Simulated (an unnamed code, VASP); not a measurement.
Ru: VASP beside the unnamed code

```
CELL_PARAMETERS angstrom
2.67909 0.00000 0.00000
-1.33954 2.32016 0.00000
0.00000 0.00000 8.70298
ATOMIC_POSITIONS crystal
Ru 0.00000 0.00000 0.00000
Ru 0.33333 0.66667 0.25000
Ru 0.00000 0.00000 0.50000
Ru 0.66667 0.33333 0.75000
```

Alike in both runs: functional r2SCAN; k mesh 12 × 12 × 2; occupations gaussian, width 0.1 eV; no spin polarisation.

The unnamed code relaxed the structure, and its values are those at the end. VASP's run is a single point on that final structure, the one shown.

```csv
,VASP,unnamed code
version,VASP 6.6.1,unnamed code
potentials or method,"VASP PAW PBE potentials, release 64 (Ru_pv)","scalar-relativistic, plane waves, PAW"
plane-wave cutoff (eV),520,500
valence electrons in the cell,56,64
```

The unnamed code gave:

```
gap on the k mesh at the Fermi level (eV) : none
pressure (GPa)                            : 0.0
```

Estimate VASP's values.

gap on the k mesh at the Fermi level (eV): none; pressure (GPa): 1.5.

VASP's potentials were made for PBE, not for r2SCAN. A gap of «none» marks a metal or a gap that the smearing closes. VASP's potentials hold 56 valence electrons a cell and the unnamed code's 64, so a difference there can come from the potentials and not from the codes.

The k mesh is coarse, so the values compare programs but aren't converged.

How long it took:

- unnamed code: 100 s of wall time on 1 thread of an Intel Xeon at 2.5 GHz (Skylake/Cascade Lake), started by `dft run input.yaml --threads 1 --pin off --max-ram 2560MiB --backend cpu --events-out ev --progress --plain --runs-dir out`.

Each run was timed once on a shared host, so it is rough. The unnamed code's time covers its whole relaxation, of 5 steps. The unnamed code was a development build.
